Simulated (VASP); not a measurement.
Ta3Si3N, 7 atoms in the cell. Symmetry: Pm-3m, No. 221, cubic system. Conventional cell: a = 4.964 Å, b = 4.964 Å, c = 4.964 Å, α = 90.00°, β = 90.00°, γ = 90.00°. Ta (site symmetry 4/mmm) has 4 Si at 2.48 Å within 3.3 Å. Within 3.3 Å of Si (site symmetry 4/mmm) lie 4 Ta at 2.48 Å and 2 N at 2.48 Å. N (site symmetry m-3m) has 6 Si at 2.48 Å within 3.3 Å. The cell was generated, and may not be a known phase.

* Program: VASP 6.6.1
* Task: single point
* Functional: PBE
* Potentials or basis: VASP PAW PBE potentials, release 64 (Ta_pv, Si, N)
* Cutoff: 600 eV
* k mesh: 3 × 3 × 3
* Occupations: gaussian, width 0.15 eV
* Spin: no spin polarisation
* Dipole correction: no
* Further INCAR settings: ALGO = Normal; EDIFF = 1e-06; NBANDS = 34

Potentials or basis: VASP PAW PBE potentials, release 64 (Ta_pv, Si, N).

Command:

```console
$ cat potpaw_PBE.64/Ta_pv/POTCAR potpaw_PBE.64/Si/POTCAR potpaw_PBE.64/N/POTCAR > POTCAR
$ mpirun -np 1 vasp_std > vasp.out
```

Hardware: 1 thread of Intel(R) Xeon(R) Processor (Emerald Rapids), on a shared host.

Task: How long does it take, and how much memory?

Result: Run time: 28 s on 1 thread of Intel(R) Xeon(R) Processor (Emerald Rapids), on a shared host, peak memory 0.25 GiB. Counts: scf iterations 15, k points 4.
